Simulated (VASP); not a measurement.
# CdS (P3m1) in VASP: a series of runs

Aim: see how the results for CdS move with the level of theory and the settings. Levels: PBEsol, BLYP, r2SCAN. Tasks: single point.

Program: VASP 6.6.1. These are calculated values, not measurements. Logs are shortened: lines on timing, memory, paths and dates and some standing lists are left out, and cuts for length are marked.

## 1. The cell of the first run

It takes space group P3m1 (No. 156, trigonal). The conventional cell has a = 4.261 Å, b = 4.261 Å, c = 5.804 Å, α = 90.00°, β = 90.00°, γ = 120.00°. Cd (site symmetry 3m) has 3 S at 2.46 Å within 3.2 Å. Within 3.2 Å of S (site symmetry 3m) lie 3 Cd at 2.46 Å.

## 2. Single point, PBEsol

File INCAR:

```
ALGO     = Normal         # electronic algorithm
EDIFF    = 1E-6           # SCF threshold, eV
ENCUT    = 500            # plane-wave cutoff, eV
GGA      = PS             # functional
GGA_COMPAT= F            
ISIF     = 2              # what is computed and relaxed
ISMEAR   = 0              # smearing method
LASPH    = T              # aspherical terms in the spheres
LCHARG   = F              # write CHGCAR
LREAL    = F              # projectors in reciprocal space
LWAVE    = F              # write WAVECAR
NBANDS   = 16             # bands
NELM     = 120            # most SCF steps
PREC     = Accurate       # precision mode
SIGMA    = 0.01           # smearing width, eV
```

File KPOINTS:

```
k-points
0
Gamma
  6 6 4
```

File POSCAR:

```
CdS
1.0
    4.2611700000      0.0000000000      0.0000000000
   -2.1305850000      3.6902814698      0.0000000000
    0.0000000000      0.0000000000      5.8041730000
Cd S
1 1
Direct
    0.0000000000      0.0000000000      0.4426900000
    0.6666666667      0.3333333333      0.4343100000
```

Potentials or basis: VASP PAW PBE potentials, release 64 (Cd, S).

Run with:

```sh
> cat potpaw_PBE.64/Cd/POTCAR potpaw_PBE.64/S/POTCAR > POTCAR
> mpirun -np 1 vasp_std > vasp.out
```

OUTCAR:

```text
EDIFF = 1E-6
   ENCUT = 500
   GGA = PS
   ISIF = 2
   ISMEAR = 0
   LASPH = T
   LREAL = F
   NELM = 120
   PREC = Accurate

 ion  position               nearest neighbor table
   1  0.000  0.000  0.443-   2 2.46   2 2.46   2 2.46
   2  0.667  0.333  0.434-   1 2.46   1 2.46   1 2.46

  LATTYP: Found a hexagonal cell.
 ALAT       =     4.2611700000
 C/A-ratio  =     1.3621078248

  Lattice vectors:

 A1 = (   4.2611700000,   0.0000000000,   0.0000000000)
 A2 = (  -2.1305850000,   3.6902814698,   0.0000000000)
 A3 = (   0.0000000000,   0.0000000000,   5.8041730000)

Analysis of symmetry for initial positions (statically):
=====================================================================
 Subroutine PRICEL returns:
 Original cell was already a primitive cell.

 Routine SETGRP: Setting up the symmetry group for a
 hexagonal supercell.

 Subroutine GETGRP returns: Found  6 space group operations
 (whereof  6 operations were pure point group operations)
 out of a pool of 24 trial point group operations.

The static configuration has the point symmetry C_3v.

Analysis of symmetry for dynamics (positions and initial velocities):
=====================================================================
 Subroutine PRICEL returns:
 Original cell was already a primitive cell.

 Routine SETGRP: Setting up the symmetry group for a
 hexagonal supercell.

 Subroutine GETGRP returns: Found  6 space group operations
 (whereof  6 operations were pure point group operations)
 out of a pool of 24 trial point group operations.

The dynamic configuration has the point symmetry C_3v.

 Subroutine INISYM returns: Found  6 space group operations
 (whereof  6 operations are pure point group operations),
 and found     1 'primitive' translations

----------------------------------------------------------------------------------------

                                     Primitive cell

  volume of cell :      91.2701

  direct lattice vectors                    reciprocal lattice vectors
     4.261170000  0.000000000  0.000000000     0.234677330  0.135491020  0.000000000
    -2.130585000  3.690281470  0.000000000     0.000000000  0.270982040  0.000000000
     0.000000000  0.000000000  5.804173000     0.000000000  0.000000000  0.172289834

  length of vectors
     4.261170000  4.261170000  5.804173000     0.270982040  0.270982040  0.172289834

  position of ions in fractional coordinates (direct lattice)
     0.000000000  0.000000000  0.442690000
     0.666666667  0.333333333  0.434310000

  ion indices of the primitive-cell ions
   primitive index   ion index
                 1           1
                 2           2

----------------------------------------------------------------------------------------

 KPOINTS: k-points

Automatic generation of k-mesh.
 Grid dimensions read from file:
 generate k-points for:    6    6    4

 Generating k-lattice:

  Cartesian coordinates                     Fractional coordinates (reciprocal lattice)
     0.039112888  0.022581837  0.000000000     0.166666667  0.000000000  0.000000000
     0.000000000  0.045163673  0.000000000     0.000000000  0.166666667  0.000000000
     0.000000000  0.000000000  0.043072458     0.000000000  0.000000000  0.250000000

  Length of vectors
     0.045163673  0.045163673  0.043072458

  Shift w.r.t. Gamma in fractional coordinates (k-lattice)
     0.000000000  0.000000000  0.000000000

 Subroutine IBZKPT returns following result:
 ===========================================

 Found     24 irreducible k-points:

 Following reciprocal coordinates:
            Coordinates               Weight
  0.000000  0.000000  0.000000      1.000000
  0.166667  0.000000  0.000000      6.000000
  0.333333  0.000000  0.000000      6.000000
  0.500000  0.000000  0.000000      3.000000
  0.166667  0.166667  0.000000      6.000000
  0.333333  0.166667  0.000000     12.000000
[... 16 lines left out ...]
  0.333333  0.166667  0.500000     12.000000
  0.333333  0.333333  0.500000      2.000000
   k-points           NKPTS =     24   k-points in BZ     NKDIM =     24   number of bands    NBANDS=     16
   number of dos      NEDOS =    301   number of ions     NIONS =      2
   total plane-waves  NPLWV =  43008
   dimension x,y,z NGX =    32 NGY =   32 NGZ =   42
   dimension x,y,z NGXF=    64 NGYF=   64 NGZF=   84
   ions per type =               1   1
   NGX,Y,Z   is equivalent  to a cutoff of  12.48, 12.48, 12.03 a.u.
   NGXF,Y,Z  is equivalent  to a cutoff of  24.97, 24.97, 24.06 a.u.
 SYSTEM =  unknown system
   PREC   = accura    normal or accurate (medium, high low for compatibility)
   ISTART =      0    job   : 0-new  1-cont  2-samecut
   ICHARG =      2    charge: 1-file 2-atom 10-const
   ISPIN  =      1    spin polarized calculation?
   LNONCOLLINEAR =      F non collinear calculations
   LSORBIT =      F    spin-orbit coupling
   LASPH  =      T    aspherical Exc in radial PAW
   ENCUT  =  500.0 eV  36.75 Ry    6.06 a.u.   7.77  7.77 10.58*2*pi/ulx,y,z
   NELM   =    120;   NELMIN=  2; NELMDL= -5     # of ELM steps
   EDIFF  = 0.1E-05   stopping-criterion for ELM
   LREAL  =      F    real-space projection
   EDIFFG = 0.1E-04   stopping-criterion for IOM
   NSW    =      0    number of steps for IOM
   IBRION =     -1    ionic relax: 0-MD 1-quasi-New 2-CG
   NFREE  =      0    steps in history (QN), initial steepest desc. (CG)
   ISIF   =      2    stress and relaxation
   ISYM   =      2    0-nonsym 1-usesym 2-fastsym
   POTIM  = 0.5000    time-step for ionic-motion
   TEBEG  =    0.0;   TEEND  =   0.0 temperature during run
   PSTRESS=    0.0 pullay stress
   NELECT =      18.0000    total number of electrons
   NUPDOWN=      -1.0000    fix difference up-down
   EMIN   =  10.00;   EMAX   =-10.00  energy-range for DOS
   EFERMI =   0.00;   METHOD = LEGACY
   ISMEAR =     0;   SIGMA  =   0.01  broadening in eV -4-tet -1-fermi 0-gaus
   EFERMI_NEDOS =   21; number of points for ismear=-14 and -15
   IALGO  =     38    algorithm
   IMIX   =      4    mixing-type and parameters
     AMIX     =   0.40;   BMIX     =  1.00
     AMIX_MAG =   1.60;   BMIX_MAG =  1.00
  volume/ion in A,a.u.               =      45.64       307.96
  Fermi-wavevector in a.u.,A,eV,Ry     =   0.952919  1.800756 12.354840  0.908055
  Thomas-Fermi vector in A             =   2.081527
   LORBIT       =      0    0 simple, 1 ext, 2 COOP (PROOUT), +10 PAW based schemes
   GGA     = PS    functional components
   LHFCALC =     F    Hartree Fock is set to
   AEXX    =    0.0000 exact exchange contribution
   IVDW    =     0    specifies the selected vdW correction
   LEPSILON=     F    determine dielectric tensor
   LRPA    =     F    only Hartree local field effects (RPA)
 non-spin polarized calculation
 Gauss-broadening in eV      SIGMA  =   0.01
  energy-cutoff  :      500.00
  volume of cell :       91.27
 maximum number of plane-waves:      2350
 NGX is ok and might be reduce to    32

 number of electron      18.0000000 magnetization

 Free energy of the ion-electron system (eV)
  ---------------------------------------------------
  ext. energy  EPLUGINS =         0.00000000
  ---------------------------------------------------
  free energy    TOTEN  =        -6.17100781 eV

  energy without entropy =       -6.17100781  energy(sigma->0) =       -6.17100781

 E-fermi :  -2.1273     XC(G=0):  -6.1868

 val. band max:       -2.1981993557   @ k =   0.0000   0.0000   0.5000
 cond. band min:      -0.7804581724   @ k =   0.0000   0.0000   0.0000
 fundamental gap:      1.4177411832
 Fermi energy:        -2.1272679040

 k-point     1 :       0.0000    0.0000    0.0000
  band No.  band energies     occupation
      1     -13.7997      2.00000
      2      -9.8403      2.00000
      3      -9.8403      2.00000
      4      -9.3178      2.00000
      5      -9.3178      2.00000
      6      -9.1054      2.00000
[... 8 lines left out ...]
     15       8.6859      0.00000
     16       9.5024      0.00000

 k-point     2 :       0.1667    0.0000    0.0000
  band No.  band energies     occupation
      1     -13.7148      2.00000
      2      -9.7995      2.00000
      3      -9.7708      2.00000
      4      -9.3462      2.00000
      5      -9.3218      2.00000
      6      -9.0775      2.00000
[... 8 lines left out ...]
     15       9.2281      0.00000
     16       9.4228      0.00000

 k-point     3 :       0.3333    0.0000    0.0000
  band No.  band energies     occupation
      1     -13.5431      2.00000
      2      -9.6561      2.00000
      3      -9.6219      2.00000
      4      -9.4005      2.00000
      5      -9.3298      2.00000
      6      -9.0031      2.00000
[... 8 lines left out ...]
     15       8.0213      0.00000
     16       8.4264      0.00000

 k-point     4 :       0.5000    0.0000    0.0000
  band No.  band energies     occupation
      1     -13.4570      2.00000
      2      -9.5452      2.00000
      3      -9.5417      2.00000
      4      -9.4262      2.00000
      5      -9.3336      2.00000
      6      -8.9358      2.00000
[... 8 lines left out ...]
     15       8.0818      0.00000
     16       8.5173      0.00000
[... 324 lines left out ...]
 k-point    22 :       0.1667    0.1667    0.5000
  band No.  band energies     occupation
      1     -13.5834      2.00000
      2      -9.7345      2.00000
      3      -9.6326      2.00000
      4      -9.3852      2.00000
      5      -9.3322      2.00000
      6      -9.0128      2.00000
[... 8 lines left out ...]
     15       7.2906      0.00000
     16       7.8749      0.00000

 k-point    23 :       0.3333    0.1667    0.5000
  band No.  band energies     occupation
      1     -13.4549      2.00000
      2      -9.6192      2.00000
      3      -9.5127      2.00000
      4      -9.4189      2.00000
      5      -9.3443      2.00000
      6      -8.8840      2.00000
[... 8 lines left out ...]
     15       8.1071      0.00000
     16       8.3314      0.00000

 k-point    24 :       0.3333    0.3333    0.5000
  band No.  band energies     occupation
      1     -13.4125      2.00000
      2      -9.5785      2.00000
      3      -9.5161      2.00000
      4      -9.4195      2.00000
      5      -9.3590      2.00000
      6      -8.7575      2.00000
[... 8 lines left out ...]
     15       7.2912      0.00000
     16       8.6542      0.00000

------------------------ aborting loop because EDIFF is reached ----------------------------------------

  FORCE on cell =-STRESS in cart. coord.  units (eV):
  Direction    XX          YY          ZZ          XY          YZ          ZX
  --------------------------------------------------------------------------------------
  -------------------------------------------------------------------------------------
  Total       -1.1052115     -1.1052115     -0.0054529      0.0000000      0.0000000      0.0000000
  in kB      -19.4011404    -19.4011404     -0.0957214      0.0000000      0.0000000      0.0000000
  external PRESSURE =     -12.9660007 kB  Pullay stress =       0.0000000 kB

 VOLUME and BASIS-vectors are now :
 -----------------------------------------------------------------------------
  energy-cutoff  :      500.00
  volume of cell :       91.27
      direct lattice vectors                 reciprocal lattice vectors
     4.261170000  0.000000000  0.000000000     0.234677330  0.135491020  0.000000000
    -2.130585000  3.690281470  0.000000000     0.000000000  0.270982040  0.000000000
     0.000000000  0.000000000  5.804173000     0.000000000  0.000000000  0.172289834

 POSITION                                       TOTAL-FORCE (eV/Angst)
 -----------------------------------------------------------------------------------
      0.00000      0.00000      2.56945         0.000000      0.000000     -0.014226
      2.13059      1.23009      2.52081        -0.000000     -0.000000      0.014226
 -----------------------------------------------------------------------------------
    total drift:                                0.000000      0.000000     -0.000539

  FREE ENERGIE OF THE ION-ELECTRON SYSTEM (eV)
  ---------------------------------------------------
  free  energy   TOTEN  =        -6.1710078134 eV

  energy  without entropy=       -6.1710078134  energy(sigma->0) =       -6.17100781
```

Run time: 28 s. Hardware: 1 thread of AMD EPYC 7R43 (Zen 3), shared host; peak memory 0.16 GiB.

Results:

- Free energy: -6.1710 eV
- Pressure: -1.3 GPa
- Largest force: 0.014 eV/Å
- Band gap on the k mesh: 1.42 eV

Forces in eV/Å, atoms in the order of the input:
```
Cd   0.000  0.000 -0.014
S    0.000  0.000  0.014
```

Levels at points of the mesh, in eV from the valence-band top:
```csv
k point,band 6,band 7,band 8,band 9,band 10,band 11,band 12,band 13
"(0.00, 0.00, 0.00)",-6.91,-1.05,0.00,0.00,1.42,5.68,6.85,6.85
"(0.50, 0.00, 0.00)",-6.74,-3.63,-1.32,-0.15,3.64,5.12,6.83,7.51
"(0.00, 0.00, 0.50)",-6.90,-1.26,0.00,0.00,1.68,5.14,6.90,6.90
"(0.50, 0.00, 0.50)",-6.74,-3.60,-1.31,-0.25,3.79,4.27,7.86,7.96
```

Caveat: the PAW data sets were made with another functional, which shifts forces and pressure a little. A k mesh can miss the band edges.

## 3. Single point, BLYP

File INCAR:

```
PREC     = Accurate       # precision mode
ENCUT    = 500            # plane-wave cutoff, eV
EDIFF    = 1E-6           # SCF threshold, eV
ISMEAR   = 0              # smearing method
SIGMA    = 0.01           # smearing width, eV
LREAL    = False          # projectors in reciprocal space
LASPH    = True           # aspherical terms in the spheres
NELM     = 120            # most SCF steps
ALGO     = Normal         # electronic algorithm
ISIF     = 2              # what is computed and relaxed
LWAVE    = False          # write WAVECAR
LCHARG   = False          # write CHGCAR
GGA      = B5             # functional
ALDAX    = 1.0          
AGGAX    = 1.0          
AGGAC    = 1.0          
ALDAC    = 0.0          
NBANDS   = 16             # bands
GGA_COMPAT= False
```

File KPOINTS:

```
Automatic mesh
0
Gamma
  6 6 4
```

POSCAR is that of step 2.

Potentials or basis: VASP PAW PBE potentials, release 64 (Cd, S).

Run with:

```sh
> cat potpaw_PBE.64/Cd/POTCAR potpaw_PBE.64/S/POTCAR > POTCAR
> mpirun -np 1 vasp_std > vasp.out
```

It took 40 s on 1 thread of AMD EPYC 7R43 (Zen 3), shared host; peak memory 0.16 GiB.

It converged, with:

| Property | Result |
| --- | --- |
| Free energy | -4.8144 eV |
| Pressure | 1.3 GPa |
| Largest force | 0.012 eV/Å |
| Band gap on the k mesh | 1.37 eV |

Forces in eV/Å, atoms in the order of the input:
```
Cd   0.000  0.000  0.012
S    0.000  0.000 -0.012
```

Stress tensor (GPa, compression positive):
```
1.89 0.00 0.00
0.00 1.89 0.00
0.00 0.00 0.11
```

Levels at points of the mesh, in eV from the valence-band top:
| k point | band 6 | band 7 | band 8 | band 9 | band 10 | band 11 | band 12 | band 13 |
| --- | --- | --- | --- | --- | --- | --- | --- | --- |
| (0.00, 0.00, 0.00) | -6.97 | -1.06 | 0.00 | 0.00 | 1.37 | 5.63 | 6.80 | 6.94 |
| (0.50, 0.00, 0.00) | -6.79 | -3.59 | -1.28 | -0.17 | 3.65 | 5.03 | 6.78 | 7.40 |
| (0.00, 0.00, 0.50) | -6.96 | -1.28 | 0.00 | 0.00 | 1.64 | 5.03 | 6.99 | 6.99 |
| (0.50, 0.00, 0.50) | -6.79 | -3.55 | -1.28 | -0.28 | 3.81 | 4.18 | 7.79 | 7.92 |

Caveat: the PAW data sets were made with another functional, which shifts forces and pressure a little.

## 4. Single point, r2SCAN

POSCAR is that of step 3.

File INCAR.step1:

```
  PREC = Accurate
  ENCUT = 550
  ISMEAR = 0
  SIGMA = 0.01
  LREAL = False
  LASPH = True
  NELM = 120
  NBANDS = 16
  GGA = PE
  ALGO = Normal
  EDIFF = 1E-5
  LWAVE = True
  LCHARG = False
  GGA_COMPAT = False
```

File INCAR.step2:

```
  PREC = Accurate
  ENCUT = 550
  EDIFF = 1E-6
  ISMEAR = 0
  SIGMA = 0.01
  LREAL = False
  LASPH = True
  NELM = 120
  ALGO = Normal
  ISIF = 2
  LWAVE = False
  LCHARG = False
  METAGGA = R2SCAN
  LMIXTAU = True
  NBANDS = 16
  ISTART = 1
  GGA_COMPAT = False
```

File KPOINTS:

```
regular mesh
0
Gamma
  6 6 4
```

Run with:

```sh
> cat potpaw_PBE.64/Cd/POTCAR potpaw_PBE.64/S/POTCAR > POTCAR
> cp INCAR.step1 INCAR
> mpirun -np 1 vasp_std > vasp.out
> cp INCAR.step2 INCAR
> mpirun -np 1 vasp_std > vasp.out
```

Run time: 2.6 min. Hardware: 1 thread of AMD EPYC 7R43 (Zen 3), shared host; peak memory 0.23 GiB.

The run converged. Its results:

```
Free energy            : -29.0244 eV
Pressure               : -0.7 GPa
Largest force          : 0.013 eV/Å
Band gap on the k mesh : 1.90 eV
```

Forces in eV/Å, atoms in the order of the input:
```
Cd   0.000  0.000 -0.013
S    0.000  0.000  0.013
```

Stress tensor (GPa, compression positive):
```
-0.98  0.00  0.00
 0.00 -0.98  0.00
 0.00  0.00 -0.09
```

Levels at points of the mesh, in eV from the valence-band top:
| k point | band 5 | band 6 | band 7 | band 8 | band 9 | band 10 | band 11 | band 12 | band 13 | band 14 |
| --- | --- | --- | --- | --- | --- | --- | --- | --- | --- | --- |
| (0.00, 0.00, 0.00) | -7.37 | -7.18 | -1.12 | 0.00 | 0.00 | 1.90 | 5.90 | 7.43 | 7.43 | 7.53 |
| (0.50, 0.00, 0.00) | -7.39 | -6.96 | -3.61 | -1.34 | -0.22 | 4.11 | 5.58 | 7.09 | 7.85 | 10.63 |
| (0.00, 0.00, 0.50) | -7.37 | -7.17 | -1.33 | 0.00 | 0.00 | 2.23 | 5.37 | 7.48 | 7.48 | 9.75 |
| (0.50, 0.00, 0.50) | -7.39 | -6.95 | -3.58 | -1.33 | -0.33 | 4.29 | 4.60 | 8.11 | 8.53 | 10.49 |

Caveat: the PAW data sets were made with another functional, which shifts forces and pressure a little. A k mesh can miss the band edges.

## 5. The runs side by side

| level | cutoff (eV) | gap on the mesh (eV) | pressure (GPa) | largest force (eV/Å) |
| --- | --- | --- | --- | --- |
| PBEsol | 500 | 1.42 | -1.3 | 0.01 |
| BLYP | 500 | 1.37 | 1.3 | 0.01 |
| r2SCAN | 550 | 1.90 | -0.7 | 0.01 |

Alike in all rows: task single point; potentials or basis VASP PAW PBE potentials, release 64 (Cd, S); no spin polarisation; cell as given; k mesh 6 × 6 × 4; smearing gaussian 0.01 eV.

On the cell as given the gap runs from 1.37 eV (BLYP) to 1.90 eV (r2SCAN). The pressure there spans -1.3 GPa (PBEsol) to 1.3 GPa (BLYP); a positive pressure means that this level wants a larger cell, a negative one a smaller.

Caveats: the PAW data sets were made with another functional, which shifts forces and pressure a little.

Absolute energies hang on the potentials; compare differences alone.
